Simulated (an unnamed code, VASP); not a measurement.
C in VASP and in the unnamed code

```xyz
4
Lattice="2.4653 0.0000 0.0000 -1.2326 2.1350 0.0000 0.0000 0.0000 23.9223" Properties=species:S:1:pos:R:3 pbc="T T T"
C     0.1131    0.1131   13.6634
C     0.0000    0.0000   10.2589
C     0.0000    1.4233   10.2584
C     1.2326    0.7117   13.6638
```

Alike in both runs: task single point; functional PBE; dispersion D3(BJ); k mesh 24 × 24 × 2; occupations gaussian, width 0.15 eV; no spin polarisation.

|  | VASP | unnamed code |
| --- | --- | --- |
| version | VASP 6.6.1 | unnamed code |
| potentials or method | VASP PAW PBE potentials, release 64 (C) | scalar-relativistic, plane waves, PAW |
| plane-wave cutoff (eV) | 600 | 420 |
| valence electrons in the cell | 16 | 16 |

VASP gave:

| Item | Value |
| --- | --- |
| gap on the k mesh at the Fermi level (eV) | none |
| rms of the force components (eV/Å) | 4.062 |

Problem. Which values does the unnamed code return?

Solution. gap on the k mesh at the Fermi level (eV): none; rms of the force components (eV/Å): 4.051.

Atom by atom the forces differ by 0.011 eV/Å (rms over components). A gap of «none» marks a metal or a gap that the smearing closes.

Run times:

- unnamed code: 44 s of wall time on 1 thread of an Intel Xeon 6975P-C (Granite Rapids), started by `dft run input.yaml --threads 1 --pin off --max-ram 2560MiB --backend cpu --events-out ev --progress --plain --runs-dir out`.

Each time is that of a single run on a shared host, so it is rough. A run may also have computed things that aren't shown. The unnamed code was a development build.
